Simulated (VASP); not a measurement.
# Si4HC4 in VASP: further runs

Si4HC4 is run at these levels: PBE; tasks: single point.

Program: VASP 6.6.1. These are calculated values, not measurements. Logs are shortened: lines on timing, memory, paths and dates and some standing lists are left out, and cuts for length are marked.

## (1) The cell of the first run

The cell holds a slab with vacuum, 9 atoms: a = 3.097 Å, b = 4.379 Å, c = 20.133 Å, α = 90.00°, β = 90.00°, γ = 90.00°.

## (2) Single point, PBE, collinear spin

INCAR

```
PREC = Accurate
ENCUT = 520
EDIFF = 1E-6
ISMEAR = 0
SIGMA = 0.05
LREAL = F
LASPH = T
NELM = 200
ALGO = Normal
ISIF = 2
LWAVE = F
LCHARG = T
ISPIN = 2
MAGMOM = 0 0 0 0 0 0 0 0 1
LORBIT = 11
LDIPOL = T
IDIPOL = 3
DIPOL = 0.5 0.5 0.330
GGA = PE
LELF = T
LVHAR = T
LVACPOTAV = T
NBANDS = 30
GGA_COMPAT = F
NELMDL = -8
```

KPOINTS

```
Automatic mesh
0
Gamma
  9 6 1
```

POSCAR

```
Si4HC4
1.0
    3.0967389835      0.0000000000      0.0000000000
    0.0000000000      4.3794502696      0.0000000000
    0.0000000000      0.0000000000     20.1332068295
Si C H
4 4 1
Direct
    0.5000000000      0.5000000000      0.1986767450
    0.0000000000      0.0000000000      0.2755829977
    0.5000000000      0.4971400051      0.3554907352
    0.0000000000      0.9498903695      0.4168952500
    0.0000000000      0.2500000000      0.1986767450
    0.5000000000      0.7500000000      0.2755829977
    0.0000000000      0.2559423864      0.3541649037
    0.5000000000      0.7547379437      0.4288043580
    1.0000000000      1.4214046103      0.4677527909
```

Potentials or basis: VASP PAW PBE potentials, release 64 (Si, C, H).

Started as:

```
cat potpaw_PBE.64/Si/POTCAR potpaw_PBE.64/C/POTCAR potpaw_PBE.64/H/POTCAR > POTCAR
mpirun -np 1 vasp_std > vasp.out
```

OUTCAR:

```text
PREC = Accurate
   ENCUT = 520
   EDIFF = 1E-6
   ISMEAR = 0
   LREAL = F
   LASPH = T
   NELM = 200
   ISIF = 2
   ISPIN = 2
   LORBIT = 11
   GGA = PE
   NELMDL = -8

 ion  position               nearest neighbor table
   1  0.500  0.500  0.199-   5 1.90   5 1.90   6 1.90   2 3.10   2 3.10   2 3.10   2 3.10
   2  0.000  0.000  0.276-   6 1.90   6 1.90   5 1.90   7 1.94   4 2.85   1 3.10   1 3.10   1 3.10
                             1 3.10   3 3.12   3 3.12   3 3.14   3 3.14
   3  0.500  0.497  0.355-   8 1.86   7 1.87   7 1.87   6 1.95   4 2.80   4 2.80   4 3.11   4 3.11
                             2 3.12   2 3.12   2 3.14   2 3.14
   4  0.000  0.950  0.417-   8 1.78   8 1.78   7 1.84   3 2.80   3 2.80   2 2.85   3 3.11   3 3.11

   5  0.000  0.250  0.199-   1 1.90   1 1.90   2 1.90
   6  0.500  0.750  0.276-   2 1.90   2 1.90   1 1.90   3 1.95
   7  0.000  0.256  0.354-   4 1.84   3 1.87   3 1.87   2 1.94
   8  0.500  0.755  0.429-   4 1.78   4 1.78   3 1.86
   9  0.000  0.421  0.468-

  LATTYP: Found a simple orthorhombic cell.
 ALAT       =     3.0967389835
 B/A-ratio  =     1.4142135624
 C/A-ratio  =     6.5014219593

  Lattice vectors:

 A1 = (   3.0967389835,   0.0000000000,   0.0000000000)
 A2 = (   0.0000000000,   4.3794502696,   0.0000000000)
 A3 = (   0.0000000000,   0.0000000000,  20.1332068295)

Analysis of symmetry for initial positions (statically):
=====================================================================
 Subroutine PRICEL returns:
 Original cell was already a primitive cell.

 Routine SETGRP: Setting up the symmetry group for a
 simple orthorhombic supercell.

 Subroutine GETGRP returns: Found  2 space group operations
 (whereof  2 operations were pure point group operations)
 out of a pool of  8 trial point group operations.

The static configuration has the point symmetry C_1h.

Analysis of symmetry for dynamics (positions and initial velocities):
=====================================================================
 Subroutine PRICEL returns:
 Original cell was already a primitive cell.

 Routine SETGRP: Setting up the symmetry group for a
 simple orthorhombic supercell.

 Subroutine GETGRP returns: Found  2 space group operations
 (whereof  2 operations were pure point group operations)
 out of a pool of  8 trial point group operations.

The dynamic configuration has the point symmetry C_1h.

Analysis of structural, dynamic, and magnetic symmetry:
=====================================================================
 Subroutine PRICEL returns:
 Original cell was already a primitive cell.

 Routine SETGRP: Setting up the symmetry group for a
 simple orthorhombic supercell.

 Subroutine GETGRP returns: Found  2 space group operations
 (whereof  2 operations were pure point group operations)
 out of a pool of  8 trial point group operations.

The overall configuration has the point symmetry C_1h.

 Subroutine INISYM returns: Found  2 space group operations
 (whereof  2 operations are pure point group operations),
 and found     1 'primitive' translations

----------------------------------------------------------------------------------------

                                     Primitive cell

  volume of cell :     273.0468

  direct lattice vectors                    reciprocal lattice vectors
     3.096738983  0.000000000  0.000000000     0.322920338  0.000000000  0.000000000
     0.000000000  4.379450270  0.000000000     0.000000000  0.228339161  0.000000000
     0.000000000  0.000000000 20.133206830     0.000000000  0.000000000  0.049669186

  length of vectors
     3.096738983  4.379450270 20.133206830     0.322920338  0.228339161  0.049669186

  position of ions in fractional coordinates (direct lattice)
     0.500000000  0.500000000  0.198676745
     0.000000000  0.000000000  0.275582998
     0.500000000  0.497140005  0.355490735
     0.000000000  0.949890369  0.416895250
     0.000000000  0.250000000  0.198676745
     0.500000000  0.750000000  0.275582998
[... 71 lines left out ...]
   NGXF,Y,Z  is equivalent  to a cutoff of  25.77, 27.33, 24.77 a.u.
 SYSTEM =  unknown system
   PREC   = accura    normal or accurate (medium, high low for compatibility)
   ISTART =      0    job   : 0-new  1-cont  2-samecut
   ICHARG =      2    charge: 1-file 2-atom 10-const
   ISPIN  =      2    spin polarized calculation?
   LNONCOLLINEAR =      F non collinear calculations
   LSORBIT =      F    spin-orbit coupling
   LASPH  =      T    aspherical Exc in radial PAW
   ENCUT  =  520.0 eV  38.22 Ry    6.18 a.u.   5.76  8.14 37.43*2*pi/ulx,y,z
   NELM   =    200;   NELMIN=  2; NELMDL= -8     # of ELM steps
   EDIFF  = 0.1E-05   stopping-criterion for ELM
   LREAL  =      F    real-space projection
   EDIFFG = 0.1E-04   stopping-criterion for IOM
   NSW    =      0    number of steps for IOM
   IBRION =     -1    ionic relax: 0-MD 1-quasi-New 2-CG
   NFREE  =      0    steps in history (QN), initial steepest desc. (CG)
   ISIF   =      2    stress and relaxation
   ISYM   =      2    0-nonsym 1-usesym 2-fastsym
   POTIM  = 0.5000    time-step for ionic-motion
   TEBEG  =    0.0;   TEEND  =   0.0 temperature during run
   PSTRESS=    0.0 pullay stress
   NELECT =      33.0000    total number of electrons
   NUPDOWN=      -1.0000    fix difference up-down
   EMIN   =  10.00;   EMAX   =-10.00  energy-range for DOS
   EFERMI =   0.00;   METHOD = LEGACY
   ISMEAR =     0;   SIGMA  =   0.05  broadening in eV -4-tet -1-fermi 0-gaus
   EFERMI_NEDOS =   21; number of points for ismear=-14 and -15
   IALGO  =     38    algorithm
   IMIX   =      4    mixing-type and parameters
     AMIX     =   0.40;   BMIX     =  1.00
     AMIX_MAG =   1.60;   BMIX_MAG =  1.00
  volume/ion in A,a.u.               =      30.34       204.73
  Fermi-wavevector in a.u.,A,eV,Ry     =   0.809407  1.529558  8.913722  0.655140
  Thomas-Fermi vector in A             =   1.918392
   LORBIT       =     11    0 simple, 1 ext, 2 COOP (PROOUT), +10 PAW based schemes
   GGA     = PE    functional components
   LHFCALC =     F    Hartree Fock is set to
   AEXX    =    0.0000 exact exchange contribution
   IVDW    =     0    specifies the selected vdW correction
   LEPSILON=     F    determine dielectric tensor
   LRPA    =     F    only Hartree local field effects (RPA)
 spin polarized calculation
 Gauss-broadening in eV      SIGMA  =   0.05
  energy-cutoff  :      520.00
  volume of cell :      273.05
 maximum number of plane-waves:      7424
 NGX is ok and might be reduce to    24

 dipolmoment           0.000000      0.000000     -0.030845 electrons x Angstroem

 number of electron      32.9999997 magnetization       0.4187885

 dipolmoment           0.000000      0.000000      0.041091 electrons x Angstroem

 Free energy of the ion-electron system (eV)
  ---------------------------------------------------
  ext. energy  EPLUGINS =         0.00000000
  ---------------------------------------------------
  free energy    TOTEN  =       -56.35690134 eV

  energy without entropy =      -56.35422786  energy(sigma->0) =      -56.35556460

 E-fermi :  -0.7646     XC(G=0):  -4.5062

 val. band max:       -0.7775259852   @ k =   0.3333   0.0000   0.0000
 cond. band min:      -0.7536814083   @ k =   0.0000   0.3333   0.0000
 fundamental gap:      0.0238445769
 Fermi energy:        -0.7645811134

 spin component 1

 k-point     1 :       0.0000    0.0000    0.0000
  band No.  band energies     occupation
      1     -16.7000      1.00000
      2     -14.8642      1.00000
      3     -12.7460      1.00000
      4     -11.8984      1.00000
      5      -9.1980      1.00000
      6      -7.8808      1.00000
[... 609 lines left out ...]
     27       6.6420      0.00000
     28       7.0908      0.00000
 Fermi energy:        -0.7645811134

 spin component 2

 k-point     1 :       0.0000    0.0000    0.0000
  band No.  band energies     occupation
      1     -16.6662      1.00000
      2     -14.8211      1.00000
      3     -12.6825      1.00000
      4     -11.8427      1.00000
      5      -9.1752      1.00000
      6      -7.8522      1.00000
[... 609 lines left out ...]
     27       6.7122      0.00000
     28       7.1355      0.00000
 [bands above 28 left out]

------------------------ aborting loop because EDIFF is reached ----------------------------------------

  FORCE on cell =-STRESS in cart. coord.  units (eV):
  Direction    XX          YY          ZZ          XY          YZ          ZX
  --------------------------------------------------------------------------------------
  -------------------------------------------------------------------------------------
  Total        0.5161871     -5.0610863     -0.2186499      0.0000000      0.7780834      0.0000000
  in kB        3.0288695    -29.6973139     -1.2829884      0.0000000      4.5656183      0.0000000
  external PRESSURE =      -9.3171443 kB  Pullay stress =       0.0000000 kB

 VOLUME and BASIS-vectors are now :
 -----------------------------------------------------------------------------
  energy-cutoff  :      520.00
  volume of cell :      273.05
      direct lattice vectors                 reciprocal lattice vectors
     3.096738983  0.000000000  0.000000000     0.322920338  0.000000000  0.000000000
     0.000000000  4.379450270  0.000000000     0.000000000  0.228339161  0.000000000
     0.000000000  0.000000000 20.133206830     0.000000000  0.000000000  0.049669186

 POSITION                                       TOTAL-FORCE (eV/Angst)
 -----------------------------------------------------------------------------------
      1.54837      2.18973      4.00000         0.000000     -2.699359      1.471079
      0.00000      0.00000      5.54837         0.000000      0.504755     -1.195632
      1.54837      2.17720      7.15717         0.000000     -0.218868     -0.499086
      0.00000      4.16000      8.39344         0.000000      2.000622      1.800613
      0.00000      1.09486      4.00000         0.000000      1.823402     -0.235395
      1.54837      3.28459      5.54837         0.000000      0.532324      0.051112
      0.00000      1.12089      7.13048         0.000000     -0.436046     -1.145413
      1.54837      3.30534      8.63321         0.000000     -0.767098     -0.228119
      0.00000      1.84552      9.41736         0.000000     -0.739733     -0.019160
 -----------------------------------------------------------------------------------
    total drift:                                0.000000     -0.000055      0.000093

  FREE ENERGIE OF THE ION-ELECTRON SYSTEM (eV)
  ---------------------------------------------------
  free  energy   TOTEN  =       -56.3569013394 eV

  energy  without entropy=      -56.3542278567  energy(sigma->0) =      -56.35556460

 vacuum level on the upper side and lower side of the slab         4.652         4.103

 total charge

# of ion       s       p       d       tot
------------------------------------------
    1        0.752   0.850   0.000   1.602
    2        0.710   0.926   0.000   1.636
    3        0.708   0.955   0.000   1.663
    4        0.736   0.953   0.000   1.689
    5        0.861   1.523   0.000   2.384
    6        0.849   1.645   0.000   2.494
    7        0.850   1.688   0.000   2.538
    8        0.867   1.621   0.000   2.487
    9        0.392   0.005   0.000   0.396
--------------------------------------------------
tot          6.724  10.165   0.000  16.889

 magnetization (x)

# of ion       s       p       d       tot
------------------------------------------
    1       -0.007  -0.021   0.000  -0.027
    2       -0.000   0.003   0.000   0.002
    3        0.002   0.003   0.000   0.005
    4        0.000   0.010   0.000   0.010
    5        0.007   0.068   0.000   0.075
    6        0.000   0.003   0.000   0.003
    7        0.002   0.027   0.000   0.029
    8        0.006   0.034   0.000   0.040
    9        0.081   0.000   0.000   0.081
--------------------------------------------------
tot          0.091   0.127   0.000   0.217
```

Wall time 7.1 min (1 thread of Intel Xeon 6975P-C (Granite Rapids), shared host); peak memory 0.59 GiB.

Results:

```
Free energy                                           : -56.3569 eV
Largest force                                         : 3.074 eV/Å
Net moment                                            : 0.42 μB per cell
Site moments                                          : Si -0.03, +0.00, +0.01 (each value once); C +0.07, +0.00, +0.03, +0.04; H +0.08 μB
Valence electrons inside the program's atomic spheres : Si 1.60, 1.64, 1.66, 1.69; C 2.38, 2.49, 2.54 (each value once); H 0.40
```

Forces in eV/Å, atoms in the order of the input:
```
Si   0.000 -2.699  1.471
Si   0.000  0.505 -1.196
Si   0.000 -0.219 -0.499
Si   0.000  2.001  1.801
C    0.000  1.823 -0.235
C    0.000  0.532  0.051
C    0.000 -0.436 -1.145
C    0.000 -0.767 -0.228
H    0.000 -0.740 -0.019
```

Caveat: a moment this small can come from the mesh or the smearing.

## (3) Single point, PBE, collinear spin

INCAR

```
PREC = Accurate
ENCUT = 520
EDIFF = 1E-6
ISMEAR = 0
SIGMA = 0.05
LREAL = False
LASPH = True
NELM = 200
ALGO = Normal
ISIF = 2
LWAVE = False
LCHARG = False
ISPIN = 2
MAGMOM = 0 0 0 0 0 0 0 0 1
LORBIT = 11
LDIPOL = True
IDIPOL = 3
DIPOL = 0.5 0.5 0.333
GGA = PE
NBANDS = 30
GGA_COMPAT = False
NELMDL = -8
```

KPOINTS

```
regular mesh
0
Gamma
  9 6 1
```

POSCAR: that of step 2 with these lines changed.

```diff
@@ -16,2 +16,2 @@
     0.5000000000      0.7547379437      0.4288043580
-    1.0000000000      1.4214046103      0.4677527909
+    1.0000000000      0.9214046103      0.4955644470
```

Potentials or basis: VASP PAW PBE potentials, release 64 (Si, C, H).

Started as:

```
cat potpaw_PBE.64/Si/POTCAR potpaw_PBE.64/C/POTCAR potpaw_PBE.64/H/POTCAR > POTCAR
mpirun -np 1 vasp_std > vasp.out
```

Run time: 7.7 min. Hardware: 1 thread of Intel Xeon 6975P-C (Granite Rapids), shared host; peak memory 0.59 GiB.

The run converged. Its results:

```yaml
Free_energy: -56.8821 eV
Largest_force: 3.233 eV/Å
Net_moment: 0.11 μB per cell
Site_moments: Si +0.00, +0.01, -0.00 (each value once); C +0.00, +0.03 (each value once); H +0.01 μB
Valence_electrons_inside_the_program's_atomic_spheres: Si 1.60, 1.63, 1.65, 1.75; C 2.39, 2.49, 2.54 (each value once); H 0.51
```

Forces on the atoms (eV/Å):
```
Si   0.000 -2.853  1.520
Si   0.000  0.649 -0.934
Si   0.000 -0.722  0.164
Si   0.000  0.702  1.762
C    0.000  1.786 -0.354
C    0.000  0.740  0.102
C    0.000 -0.247 -0.571
C    0.000 -0.532 -1.685
H    0.000  0.477 -0.005
```

Levels at points of the mesh, in eV from the Fermi level:
Spin up:
```
           k point  band 13  band 14  band 15  band 16  band 17  band 18  band 19  band 20
(0.00, 0.00, 0.00)    -1.50    -1.34    -0.62    -0.41    -0.02     1.42     1.89     3.87
(0.00, 0.50, 0.00)    -2.10    -1.24    -0.95    -0.48     0.13     0.75     3.19     4.49
```
Spin down:
```tsv
k point	band 12	band 13	band 14	band 15	band 16	band 17	band 18	band 19	band 20	band 21
(0.00, 0.00, 0.00)	-2.48	-1.48	-1.33	-0.62	-0.39	0.08	1.43	1.94	3.87	4.12
(0.00, 0.50, 0.00)	-2.35	-2.09	-1.24	-0.92	-0.48	0.24	0.78	3.21	4.50	5.09
```
